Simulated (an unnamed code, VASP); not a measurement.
# One calculation of TePb2, two programs

INCAR

```
SYSTEM = TePb2
ALGO = Normal
EDIFF = 1E-6
EDIFFG = -0.04
ENCUT = 600
GGA = PE
IBRION = 2
ISIF = 3
ISMEAR = 0
LASPH = .TRUE.
LCHARG = .FALSE.
LREAL = .FALSE.
LWAVE = .FALSE.
NELM = 80
NSW = 90
PREC = Accurate
SIGMA = 0.1
```

The input KPOINTS:

```
k-points
0
G
  4 4 4
  0 0 0
```

File POSCAR:

```
TePb2
1.0
    0.0000000000      3.5908039401      3.5908039401
    3.5908039401      0.0000000000      3.5908039401
    3.5908039401      3.5908039401      0.0000000000
Te Pb
1 2
Direct
    0.0000000000      0.0000000000      0.0000000000
    0.2500000000      0.2500000000      0.2500000000
    0.7500000000      0.7500000000      0.7500000000
```

Input for the unnamed code:

```yaml
crystal:
  lattice:
    - [0.0, 3.5908039401, 3.5908039401]
    - [3.5908039401, 0.0, 3.5908039401]
    - [3.5908039401, 3.5908039401, 0.0]
  atoms:
    - { symbol: Te, position: [0.0, 0.0, 0.0] }
    - { symbol: Pb, position: [0.25, 0.25, 0.25] }
    - { symbol: Pb, position: [0.75, 0.75, 0.75] }
basis:
  ecutwfc: 420
kpoints:
  mp_grid: { grid: [4, 4, 4] }
hamiltonian:
  xc: pbe
scf:
  occupations: { method: gaussian, width: 0.1 }
  lower_state_search: "off"
output:
  forces: true
  stress: true
  eigenvalues: true
relax:
  adjacent_minimum: "off"
  f_tol: 0.04
  max_steps: 70
  cell: { stress_tol: 0.4 }
```

Alike in both runs: task relaxation of cell and atoms; functional PBE; k mesh 4 × 4 × 4; occupations gaussian, width 0.1 eV; no spin polarisation.

|  | VASP | unnamed code |
| --- | --- | --- |
| version | VASP 6.6.1 | unnamed code |
| potentials or method | VASP PAW PBE potentials, release 64 (Te, Pb_d), cutoff 600 eV | scalar-relativistic, plane waves, PAW |
| valence electrons in the cell | 34 | 44 |

VASP gave:

- gap on the k mesh at the Fermi level, each at its own relaxed structure (eV): none
- relaxed volume (Å³/atom): 37.75
- relaxed cell length with the largest relative difference (Å): 5.431

**Question.** Which values does the unnamed code return?

**Answer.** gap on the k mesh at the Fermi level, each at its own relaxed structure (eV): none; relaxed volume (Å³/atom): 37.81; relaxed cell length with the largest relative difference (Å): 5.433.

A gap of «none» marks a metal or a gap that the smearing closes. VASP's potentials hold 34 valence electrons a cell and the unnamed code's 44, so a difference there can come from the potentials and not from the codes.

The k mesh is coarse, so the values compare programs but aren't converged. Spin-orbit coupling is off throughout. Noted on VASP's run: the volume moved by over 15 %.

Run times:

|  | unnamed code | VASP |
| --- | --- | --- |
| wall time | 7.7 s | not given |
| run on | 1 thread | 1 core |
| processor | Intel Xeon 6975P-C (Granite Rapids) | Intel Xeon Platinum 8488C (Sapphire Rapids) |
| launch command | `dft run input.yaml --threads 1 --pin off --max-ram 2560MiB --backend cpu --events-out ev --progress --plain --runs-dir out` | `mpirun -np 1 vasp_std > vasp.out` |

Each time is that of a single run on a host shared with other jobs, which can slow it. The unnamed code's time covers its whole relaxation, of 5 steps. The unnamed code was a development build. These times show the scale of the cost.
